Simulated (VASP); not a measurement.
The system is ZrS.

```
CELL_PARAMETERS angstrom
0.00000 2.40283 2.40283
2.40283 0.00000 2.40283
2.40283 2.40283 0.00000
ATOMIC_POSITIONS crystal
Zr 0.00000 0.00000 0.00000
S 0.50000 0.50000 0.50000
```

Base run:

| Quantity | Value |
| --- | --- |
| Program | VASP 6.6.1 |
| Functional | LDA |
| Potentials or basis | VASP PAW LDA potentials, release 64 (Zr_sv, S) |
| Cutoff | 520 eV |
| k mesh | 16 × 16 × 16 |
| Occupations | gaussian, width 0.15 eV |
| Spin | collinear spin |
| Starting moments | [0.5, 0.0] μB |
| Fixed moment | 0.5 μB |

Its results: pressure 48.9 GPa; site moments Zr +0.28; S +0.04 μB.

Task: The run is repeated on the same cell with these changes: fixed moment from 0.5 μB to 0.3 μB; moments at the start from [0.5, 0.0] to [0.3, 0.0]. What comes out?

Result: Pressure 48.3 GPa; site moments Zr +0.17; S +0.02 μB.

Caveats: the cell stands under pressure; the total moment is fixed, so each spin has its own Fermi level and the state may be an excited one.

Of two timed runs behind this (LDA single point; inputs of 2 atoms), the shorter took 71 s of wall time and the longer 75 s, on one MPI rank of Intel Xeon 6975P-C (Granite Rapids). Launch command: `mpirun -np 1 vasp_std > vasp.out`. The hosts were shared, so the times are rough.
